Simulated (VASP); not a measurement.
# SiC in VASP: a series of runs

The runs below take SiC through single point, with PBE+D3(BJ).

Everything below comes from runs of VASP 6.6.1. Logs are shortened: lines on timing, memory, paths and dates and some standing lists are left out, and cuts for length are marked.

**1. The cell of the first run**

The cell holds a slab with vacuum, 40 atoms: a = 6.150 Å, b = 8.697 Å, c = 26.875 Å, α = 90.00°, β = 90.00°, γ = 90.00°.

**2. Single point, PBE+D3(BJ)**

INCAR

```
ALGO = Normal
DIPOL = 0.5 0.5 0.412
EDIFF = 1E-6
ENCUT = 520
GGA = PE
IDIPOL = 3
ISIF = 2
ISMEAR = 0
IVDW = 12
LASPH = True
LCHARG = False
LDIPOL = True
LREAL = Auto
LWAVE = False
NBANDS = 106
NELM = 80
PREC = Accurate
SIGMA = 0.05
```

KPOINTS

```
k-points
0
Gamma
  3 2 1
```

POSCAR

```
SiC
1.0
    6.1499993395      0.0000000000      0.0000000000
    0.0000000000      8.6974124746      0.0000000000
    0.0000000000      0.0000000000     26.8745993395
Si C
20 20
Direct
    0.2500000000      0.7500000000      0.2976788565
    0.2500000000      0.2500000000      0.2976788565
    0.7500000000      0.7500000000      0.2976788565
    0.7500000000      0.2500000000      0.2976788565
    0.5000000000      0.5000000000      0.3548890055
    0.5000000000      0.0000000000      0.3548890055
    0.0000000000      0.5000000000      0.3548890055
    0.0000000000      0.0000000000      0.3548890055
    0.7493576656      0.2468492109      0.4121461464
    0.7490768778      0.7449791551      0.4106293491
    0.2493348285      0.2481384235      0.4125062170
    0.2517247120      0.7450265569      0.4110424422
    0.0009570799      0.0007936207      0.4706531548
    0.0009262523      0.4939384979      0.4699695325
    0.4998197392      0.0010801305      0.4710991402
    0.4976856305      0.4960553963      0.4717977043
    0.2523948396      0.7316871075      0.5176934912
    0.2531598889      0.2344032086      0.5278541270
    0.7373772334      0.7341097792      0.5155946309
    0.7552027929      0.2186585322      0.5211374280
    0.5000000000      0.1250000000      0.2976788565
    0.5000000000      0.6250000000      0.2976788565
    0.0000000000      0.1250000000      0.2976788565
    0.0000000000      0.6250000000      0.2976788565
    0.7500000000      0.8750000000      0.3548890055
    0.7500000000      0.3750000000      0.3548890055
    0.2500000000      0.8750000000      0.3548890055
    0.2500000000      0.3750000000      0.3548890055
    0.0001628964      0.6223770769      0.4134140163
   -0.0003161809      0.1237253406      0.4122772759
    0.5007932691      0.6204590889      0.4129965445
    0.4985954105      0.1234404929      0.4125238435
    0.2494978017      0.3731222626      0.4707766317
    0.2484442545      0.8751854264      0.4683604288
    0.7499756310      0.3742588565      0.4716919606
    0.7507926747      0.8771267508      0.4671482380
    0.5033045565      0.1201919107      0.5268938932
    0.4965907545      0.6283633856      0.5278093150
    0.0055175817      0.1182272702      0.5264902615
   -0.0077373002      0.6318522291      0.5300309012
```

Potentials or basis: VASP PAW PBE potentials, release 64 (Si, C).

On the command line:

```
> cat potpaw_PBE.64/Si/POTCAR potpaw_PBE.64/C/POTCAR > POTCAR
> mpirun -np 1 vasp_std > vasp.out
```

OUTCAR:

```text
EDIFF = 1E-6
   ENCUT = 520
   GGA = PE
   ISIF = 2
   ISMEAR = 0
   IVDW = 12
   LASPH = True
   LREAL = Auto
   NELM = 80
   PREC = Accurate
 IVDW          = 12

 ion  position               nearest neighbor table
   1  0.250  0.750  0.298-  27 1.88  24 1.88  22 1.88  12 3.05   5 3.07   6 3.07   7 3.07   8 3.07
                             3 3.07   3 3.07
   2  0.250  0.250  0.298-  28 1.88  23 1.88  21 1.88   8 3.07   5 3.07   6 3.07   7 3.07   4 3.07
                             4 3.07  11 3.09
   3  0.750  0.750  0.298-  25 1.88  24 1.88  22 1.88  10 3.04   5 3.07   6 3.07   7 3.07   8 3.07
                             1 3.07   1 3.07
   4  0.750  0.250  0.298-  26 1.88  23 1.88  21 1.88   8 3.07   5 3.07   6 3.07   7 3.07   2 3.07
                             2 3.07   9 3.08
   5  0.500  0.500  0.355-  31 1.88  22 1.88  28 1.88  26 1.88  10 3.02  12 3.02   3 3.07   4 3.07
                             1 3.07   2 3.07   7 3.07   7 3.07   9 3.09  11 3.09  16 3.14
   6  0.500  0.000  0.355-  21 1.88  25 1.88  27 1.88  32 1.88   9 3.05  11 3.07   3 3.07   4 3.07
                             1 3.07   2 3.07   8 3.07   8 3.07  10 3.08  12 3.09  15 3.12
   7  0.000  0.500  0.355-  24 1.88  26 1.88  28 1.88  29 1.90  10 3.03  12 3.04   3 3.07   4 3.07
                             1 3.07   2 3.07   5 3.07   5 3.07  11 3.09  14 3.09   9 3.10
   8  0.000  0.000  0.355-  30 1.88  23 1.88  27 1.88  25 1.88   9 3.06  11 3.07   3 3.07   4 3.07
                             1 3.07   2 3.07   6 3.07   6 3.07  10 3.09  12 3.10  13 3.11
   9  0.749  0.247  0.412-  30 1.88  32 1.88  26 1.90  35 1.95  20 2.94   6 3.05   8 3.06  14 3.07
[... 29 lines left out ...]
  27  0.250  0.875  0.355-   1 1.88   6 1.88   8 1.88  12 1.89
  28  0.250  0.375  0.355-   2 1.88   5 1.88   7 1.88  11 1.90
  29  0.000  0.622  0.413-  10 1.88  12 1.88  14 1.89   7 1.90
  30  1.000  0.124  0.412-   9 1.88  11 1.88   8 1.88  13 1.90
  31  0.501  0.620  0.413-  10 1.87  12 1.88   5 1.88  16 1.92
  32  0.499  0.123  0.413-  11 1.88   9 1.88   6 1.88  15 1.90
  33  0.249  0.373  0.471-  14 1.86  16 1.86  11 1.91  18 1.95
  34  0.248  0.875  0.468-  17 1.82  13 1.87  15 1.90  12 1.91
  35  0.750  0.374  0.472-  14 1.86  16 1.88  20 1.90   9 1.95
  36  0.751  0.877  0.467-  19 1.80  13 1.88  15 1.89  10 1.90
  37  0.503  0.120  0.527-  20 1.78  15 1.82  18 1.83
  38  0.497  0.628  0.528-  17 1.77  19 1.77  16 1.89
  39  0.006  0.118  0.526-  20 1.78  13 1.82  18 1.83
  40  0.992  0.632  0.530-  19 1.84  17 1.85  14 2.01

  LATTYP: Found a simple orthorhombic cell.
 ALAT       =     6.1499993395
 B/A-ratio  =     1.4142135624
 C/A-ratio  =     4.3698540205

  Lattice vectors:

 A1 = (   6.1499993395,   0.0000000000,   0.0000000000)
 A2 = (   0.0000000000,   8.6974124746,   0.0000000000)
 A3 = (   0.0000000000,   0.0000000000,  26.8745993395)

Analysis of symmetry for initial positions (statically):
=====================================================================
 Subroutine PRICEL returns:
 Original cell was already a primitive cell.

 Routine SETGRP: Setting up the symmetry group for a
 simple orthorhombic supercell.

 Subroutine GETGRP returns: Found  1 space group operations
 (whereof  1 operations were pure point group operations)
 out of a pool of  8 trial point group operations.

The static configuration has the point symmetry C_1 .

Analysis of symmetry for dynamics (positions and initial velocities):
=====================================================================
 Subroutine PRICEL returns:
 Original cell was already a primitive cell.

 Routine SETGRP: Setting up the symmetry group for a
 simple orthorhombic supercell.

 Subroutine GETGRP returns: Found  1 space group operations
 (whereof  1 operations were pure point group operations)
 out of a pool of  8 trial point group operations.

The dynamic configuration has the point symmetry C_1 .

 Subroutine INISYM returns: Found  1 space group operations
 (whereof  1 operations are pure point group operations),
 and found     1 'primitive' translations

----------------------------------------------------------------------------------------

                                     Primitive cell

  volume of cell :    1437.4976

  direct lattice vectors                    reciprocal lattice vectors
     6.149999339  0.000000000  0.000000000     0.162601643  0.000000000  0.000000000
     0.000000000  8.697412475  0.000000000     0.000000000  0.114976725  0.000000000
     0.000000000  0.000000000 26.874599340     0.000000000  0.000000000  0.037209857

[... 99 lines left out ...]
     0.054200548  0.000000000  0.000000000     0.333333333  0.000000000  0.000000000
     0.000000000  0.057488362  0.000000000     0.000000000  0.500000000  0.000000000
     0.000000000  0.000000000  0.037209857     0.000000000  0.000000000  1.000000000

  Length of vectors
     0.054200548  0.057488362  0.037209857

  Shift w.r.t. Gamma in fractional coordinates (k-lattice)
     0.000000000  0.000000000  0.000000000

 Subroutine IBZKPT returns following result:
 ===========================================

 Found      4 irreducible k-points:

 Following reciprocal coordinates:
            Coordinates               Weight
  0.000000  0.000000  0.000000      1.000000
  0.333333  0.000000  0.000000      2.000000
  0.000000  0.500000  0.000000      1.000000
  0.333333  0.500000  0.000000      2.000000
   k-points           NKPTS =      4   k-points in BZ     NKDIM =      4   number of bands    NBANDS=    106
   number of dos      NEDOS =    301   number of ions     NIONS =     40
   total plane-waves  NPLWV = 672000
   dimension x,y,z NGX =    48 NGY =   70 NGZ =  200
   dimension x,y,z NGXF=    96 NGYF=  140 NGZF=  400
   ions per type =              20  20
   NGX,Y,Z   is equivalent  to a cutoff of  12.98, 13.38, 12.37 a.u.
   NGXF,Y,Z  is equivalent  to a cutoff of  25.95, 26.76, 24.74 a.u.
 SYSTEM =  unknown system
   PREC   = accura    normal or accurate (medium, high low for compatibility)
   ISTART =      0    job   : 0-new  1-cont  2-samecut
   ICHARG =      2    charge: 1-file 2-atom 10-const
   ISPIN  =      1    spin polarized calculation?
   LNONCOLLINEAR =      F non collinear calculations
   LSORBIT =      F    spin-orbit coupling
   LASPH  =      T    aspherical Exc in radial PAW
   ENCUT  =  520.0 eV  38.22 Ry    6.18 a.u.  11.43 16.17 49.97*2*pi/ulx,y,z
   NELM   =     80;   NELMIN=  2; NELMDL= -5     # of ELM steps
   EDIFF  = 0.1E-05   stopping-criterion for ELM
   LREAL  =      T    real-space projection
   EDIFFG = 0.1E-04   stopping-criterion for IOM
   NSW    =      0    number of steps for IOM
   IBRION =     -1    ionic relax: 0-MD 1-quasi-New 2-CG
   NFREE  =      0    steps in history (QN), initial steepest desc. (CG)
   ISIF   =      2    stress and relaxation
   ISYM   =      2    0-nonsym 1-usesym 2-fastsym
   POTIM  = 0.5000    time-step for ionic-motion
   TEBEG  =    0.0;   TEEND  =   0.0 temperature during run
   PSTRESS=    0.0 pullay stress
   NELECT =     160.0000    total number of electrons
   NUPDOWN=      -1.0000    fix difference up-down
   EMIN   =  10.00;   EMAX   =-10.00  energy-range for DOS
   EFERMI =   0.00;   METHOD = LEGACY
   ISMEAR =     0;   SIGMA  =   0.05  broadening in eV -4-tet -1-fermi 0-gaus
   EFERMI_NEDOS =   21; number of points for ismear=-14 and -15
   IALGO  =     38    algorithm
   IMIX   =      4    mixing-type and parameters
     AMIX     =   0.40;   BMIX     =  1.00
     AMIX_MAG =   1.60;   BMIX_MAG =  1.00
  volume/ion in A,a.u.               =      35.94       242.52
  Fermi-wavevector in a.u.,A,eV,Ry     =   0.787491  1.488143  8.437552  0.620143
  Thomas-Fermi vector in A             =   1.892242
   LORBIT       =      0    0 simple, 1 ext, 2 COOP (PROOUT), +10 PAW based schemes
   GGA     = PE    functional components
   LHFCALC =     F    Hartree Fock is set to
   AEXX    =    0.0000 exact exchange contribution
   IVDW    =    12    specifies the selected vdW correction
   LEPSILON=     F    determine dielectric tensor
   LRPA    =     F    only Hartree local field effects (RPA)
 non-spin polarized calculation
 Gauss-broadening in eV      SIGMA  =   0.05
  energy-cutoff  :      520.00
  volume of cell :     1437.50
 maximum number of plane-waves:     38772
 NGX is ok and might be reduce to    48

 dipolmoment           0.000000      0.000000     -0.201187 electrons x Angstroem

 number of electron     159.9999998 magnetization

 dipolmoment           0.000000      0.000000      0.065074 electrons x Angstroem

 Free energy of the ion-electron system (eV)
  ---------------------------------------------------
  ext. energy  EPLUGINS =         0.00000000
  ---------------------------------------------------
  free energy    TOTEN  =      -277.87596679 eV

  energy without entropy =     -277.85760081  energy(sigma->0) =     -277.86678380

 E-fermi :  -1.0673     XC(G=0):  -3.9773

 val. band max:       -1.0732425432   @ k =   0.0000   0.5000   0.0000
 cond. band min:      -1.0652136754   @ k =   0.0000   0.0000   0.0000
 fundamental gap:      0.0080288678
 Fermi energy:        -1.0672891181

 k-point     1 :       0.0000    0.0000    0.0000
  band No.  band energies     occupation
      1     -16.9210      2.00000
      2     -15.6619      2.00000
      3     -15.4226      2.00000
      4     -15.2801      2.00000
      5     -14.4298      2.00000
      6     -14.1279      2.00000
[... 369 lines left out ...]
     91       2.4182      0.00000
     92       2.4520      0.00000
 [bands above 92 left out]

------------------------ aborting loop because EDIFF is reached ----------------------------------------

 vacuum level on the upper side and lower side of the slab       (xc-potential included)        -0.045        -0.259

 Edisp (eV)   -9.20594

 E8    (eV) :    -3.5854

  FORCE on cell =-STRESS in cart. coord.  units (eV):
  Direction    XX          YY          ZZ          XY          YZ          ZX
  --------------------------------------------------------------------------------------
  -------------------------------------------------------------------------------------
  Total      -3.68199   -15.39566    -9.88268    -0.03543     4.48608     0.09246
  in kB      -4.10380   -17.15938   -11.01484    -0.03949     5.00000     0.10306
  external pressure =      -10.76 kB  Pullay stress =        0.00 kB

 VOLUME and BASIS-vectors are now :
 -----------------------------------------------------------------------------
  energy-cutoff  :      520.00
  volume of cell :     1437.50
      direct lattice vectors                 reciprocal lattice vectors
     6.149999339  0.000000000  0.000000000     0.162601643  0.000000000  0.000000000
     0.000000000  8.697412475  0.000000000     0.000000000  0.114976725  0.000000000
     0.000000000  0.000000000 26.874599340     0.000000000  0.000000000  0.037209857

 POSITION                                       TOTAL-FORCE (eV/Angst)
 -----------------------------------------------------------------------------------
      1.53750      6.52306      8.00000         0.016848     -2.785795      1.592218
      1.53750      2.17435      8.00000         0.005018     -2.841249      1.636151
      4.61250      6.52306      8.00000        -0.012999     -2.793924      1.580239
      4.61250      2.17435      8.00000        -0.002795     -2.869999      1.637336
      3.07500      4.34871      9.53750         0.006984      0.140606     -0.814834
      3.07500      0.00000      9.53750        -0.044222      0.450818     -0.723131
[... 32 lines left out ...]
      0.03393      1.02827     14.14921         0.366062      1.042771      0.913883
      6.10241      5.49548     14.24437         0.325453      0.248483     -1.426893
 -----------------------------------------------------------------------------------
    total drift:                                0.015443     -0.031879     -0.002751

  FREE ENERGIE OF THE ION-ELECTRON SYSTEM (eV)
  ---------------------------------------------------
  free  energy   TOTEN  =      -287.0819089757 eV

  energy  without entropy=     -287.0635429997  energy(sigma->0) =     -287.07272599

 vacuum level on the upper side and lower side of the slab         3.975         3.756
```

Wall time 27 min (1 thread of Intel Xeon Platinum 8488C (Sapphire Rapids), shared host); peak memory 1.4 GiB.

Results:

```yaml
Free_energy: -287.0819 eV
Largest_force: 3.304 eV/Å
Band_gap_on_the_k_mesh: 0.01 eV
Dispersion_energy_per_atom: -0.230 eV
```

Forces on the atoms (eV/Å):
```
Si   0.017 -2.786  1.592
Si   0.005 -2.841  1.636
Si  -0.013 -2.794  1.580
Si  -0.003 -2.870  1.637
Si   0.007  0.141 -0.815
Si  -0.044  0.451 -0.723
Si   0.017  0.262 -0.725
Si   0.012  0.404 -0.780
Si  -0.083 -0.053  0.092
Si   0.124 -0.005  0.215
Si   0.072 -0.406 -0.046
Si  -0.131  0.048  0.261
Si   0.244 -0.489 -0.279
Si  -0.253  1.242  1.727
Si  -0.338 -0.365 -0.458
Si   0.208  0.438  0.482
Si  -1.587 -1.128  0.407
Si  -0.089 -1.259 -2.209
Si   1.618 -1.419  0.990
Si  -0.119  0.216 -0.839
C    0.014  1.812 -0.515
C   -0.009  1.844 -0.516
C    0.001  1.807 -0.516
C   -0.022  1.844 -0.491
C    0.002  0.694 -0.527
C   -0.008  0.784 -0.227
C    0.010  0.644 -0.404
C   -0.025  0.798 -0.177
C    0.052 -0.179 -0.653
C    0.005  0.063  0.121
C   -0.045 -0.037 -0.165
C    0.017  0.101  0.009
C    0.130  0.005  0.604
C    0.389  0.616 -0.173
C   -0.088 -0.298 -0.085
C   -0.316  0.692  0.024
C   -0.394  0.865  0.827
C   -0.070 -0.133 -0.368
C    0.366  1.043  0.914
C    0.325  0.248 -1.427
```

Caveat: semilocal functionals underestimate gaps, and a narrow one can read as zero.

**3. Single point, PBE+D3(BJ)**

This run uses another cell than the first one.

INCAR

```
SYSTEM = SiC
PREC = Accurate ; ENCUT = 520
EDIFF = 1E-7 ; ISMEAR = 0
SIGMA = 0.05 ; LREAL = Auto
LASPH = .TRUE. ; NELM = 80
ALGO = Normal ; ISIF = 2
LWAVE = .FALSE. ; LCHARG = .FALSE.
LDIPOL = .TRUE. ; IDIPOL = 3
DIPOL = 0.5 0.5 0.499 ; GGA = PE
IVDW = 12 ; NBANDS = 106
LUSENCCL = .FALSE.
```

KPOINTS

```
Automatic mesh
0
G
  5 3 1
  0 0 0
```

POSCAR

```
SiC
1.0
    6.1499993419      0.0000000000      0.0000000000
    0.0000000000      8.6974124780      0.0000000000
    0.0000000000      0.0000000000     23.1499993419
Si C
20 20
Direct
    0.2500000000      0.7500000000      0.3671706368
    0.2500000000      0.2500000000      0.3671706368
    0.7500000000      0.7500000000      0.3671706368
    0.7500000000      0.2500000000      0.3671706368
    0.5000000000      0.5000000000      0.4335853184
    0.5000000000      0.0000000000      0.4335853184
    0.0000000000      0.5000000000      0.4335853184
    0.0000000000      0.0000000000      0.4335853184
    0.7500000000      0.2458525241      0.4993696990
    0.7500000000      0.7458525241      0.4993696990
    0.2500000000      0.2458525241      0.4993696990
    0.2500000000      0.7458525241      0.4993696990
    0.0000000000     -0.0017758188      0.5690581471
    0.0000000000      0.4982241812      0.5690581471
    0.5000000000     -0.0017758188      0.5690581471
    0.5000000000      0.4982241812      0.5690581471
    0.2500000000      0.7227760710      0.6226648693
    0.2500000000      0.2227760710      0.6226648693
    0.7500000000      0.7227760710      0.6226648693
    0.7500000000      0.2227760710      0.6226648693
    0.5000000000      0.1250000000      0.3671706368
    0.5000000000      0.6250000000      0.3671706368
    0.0000000000      0.1250000000      0.3671706368
    0.0000000000      0.6250000000      0.3671706368
    0.7500000000      0.8750000000      0.4335853184
    0.7500000000      0.3750000000      0.4335853184
    0.2500000000      0.8750000000      0.4335853184
    0.2500000000      0.3750000000      0.4335853184
    0.0000000000      0.6217618014      0.5007448076
    0.0000000000      0.1217618014      0.5007448076
    0.5000000000      0.6217618014      0.5007448076
    0.5000000000      0.1217618014      0.5007448076
    0.2500000000      0.3754588520      0.5669999138
    0.2500000000      0.8754588520      0.5669999138
    0.7500000000      0.3754588520      0.5669999138
    0.7500000000      0.8754588520      0.5669999138
    0.5000000000      0.1246293858      0.6339432403
    0.5000000000      0.6246293858      0.6339432403
    0.0000000000      0.1246293858      0.6339432403
    0.0000000000      0.6246293858      0.6339432403
```

Potentials or basis: VASP PAW PBE potentials, release 64 (Si, C).

On the command line:

```
> cat potpaw_PBE.64/Si/POTCAR potpaw_PBE.64/C/POTCAR > POTCAR
> mpirun -np 1 vasp_std > vasp.out
```

Wall time 4.3 min (1 × NVIDIA H100 80GB with 1 thread of AMD EPYC 7R13 (Zen 3), shared host); peak memory 2.1 GiB.

It converged, with:

* Free energy: -288.0543 eV
* Largest force: 3.280 eV/Å
* Band gap on the k mesh: 0.01 eV
* Dispersion energy per atom: -0.231 eV

Forces on the atoms (eV/Å):
```
Si   0.000 -2.845  1.631
Si   0.000 -2.845  1.631
Si   0.000 -2.845  1.631
Si   0.000 -2.845  1.631
Si   0.000  0.288 -0.781
Si   0.000  0.288 -0.781
Si   0.000  0.288 -0.781
Si   0.000  0.288 -0.781
Si   0.000  0.010  0.019
Si   0.000  0.010  0.019
Si   0.000  0.010  0.019
Si   0.000  0.010  0.019
Si   0.000 -0.010  0.017
Si   0.000 -0.010  0.017
Si   0.000 -0.010  0.017
Si   0.000 -0.010  0.017
Si   0.000  0.007 -0.009
Si   0.000  0.007 -0.009
Si   0.000  0.007 -0.009
Si   0.000  0.007 -0.009
C    0.000  1.818 -0.551
C    0.000  1.818 -0.551
C    0.000  1.818 -0.551
C    0.000  1.818 -0.551
C    0.000  0.720 -0.306
C    0.000  0.720 -0.306
C    0.000  0.720 -0.306
C    0.000  0.720 -0.306
C    0.000 -0.010 -0.010
C    0.000 -0.010 -0.010
C    0.000 -0.010 -0.010
C    0.000 -0.010 -0.010
C    0.000  0.011 -0.004
C    0.000  0.011 -0.004
C    0.000  0.011 -0.004
C    0.000  0.011 -0.004
C    0.000  0.010 -0.005
C    0.000  0.010 -0.005
C    0.000  0.010 -0.005
C    0.000  0.010 -0.005
```

Levels at points of the mesh, in eV from the valence-band top:
```csv
k point,band 77,band 78,band 79,band 80,band 81,band 82,band 83,band 84
"(0.00, 0.00, 0.00)",-0.53,-0.51,-0.16,0.00,0.01,0.05,0.32,0.60
```

Caveat: the smearing spreads over this small gap; semilocal functionals underestimate gaps, and a narrow one can read as zero.

The gap in the log of VASP goes by the Fermi energy; the results here count the filled bands.